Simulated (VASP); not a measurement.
A run of VASP 6.6.1 is set up as follows.

The input POSCAR:

```
Hf
1.0
   -1.8050000000      1.8050000000      1.8050000000
    1.8050000000     -1.8050000000      1.8050000000
    1.8050000000      1.8050000000     -1.8050000000
Hf
1
Direct
    0.0000000000      0.0000000000      0.0000000000
```

File INCAR.step1:

```
SYSTEM = Hf
ALGO = Normal ; EDIFF = 1E-5
ENCUT = 550 ; GGA = PE
GGA_COMPAT = .FALSE. ; ISMEAR = 0
LASPH = .TRUE. ; LCHARG = .FALSE.
LREAL = .FALSE. ; LWAVE = .TRUE.
NBANDS = 11 ; NELM = 120
PREC = Accurate ; SIGMA = 0.1
```

INCAR.step2

```
SYSTEM = Hf
ALGO = Normal ; BPARAM = 11.95
CPARAM = 0.0093 ; EDIFF = 1E-6
ENCUT = 550 ; GGA_COMPAT = .FALSE.
ISIF = 2 ; ISMEAR = 0
ISTART = 1 ; IVDW_NL = 2
LASPH = .TRUE. ; LCHARG = .TRUE.
LELF = .TRUE. ; LMIXTAU = .TRUE.
LREAL = .FALSE. ; LUSE_VDW = .TRUE.
LVHAR = .TRUE. ; LWAVE = .FALSE.
METAGGA = R2SCAN ; NBANDS = 11
NELM = 120 ; PREC = Accurate
SIGMA = 0.1
```

Contents of KPOINTS:

```
k-points
0
G
  8 8 8
  0 0 0
```

Potentials or basis: VASP PAW PBE potentials, release 64 (Hf_pv).

The run is started by

```bash
$ cat potpaw_PBE.64/Hf_pv/POTCAR > POTCAR
$ cp INCAR.step1 INCAR
$ mpirun -np 1 vasp_std > vasp.out
$ cp INCAR.step2 INCAR
$ mpirun -np 1 vasp_std > vasp.out
```

Q: Estimate the band gap on the k mesh.

A: Zero (bands 5 and 6 overlap by 2.43 eV).

Q: Estimate the pressure.

A: -7.2 GPa.

Caveat: the cell stands under tension; the PAW data sets were made with another functional, which shifts forces and pressure a little; spin-orbit coupling is left out, which moves the levels of the heavy elements.

Timing: the VASP run behind this took 48 s (wall time) on one MPI rank of Intel Xeon 8481C. The host was shared with other jobs.
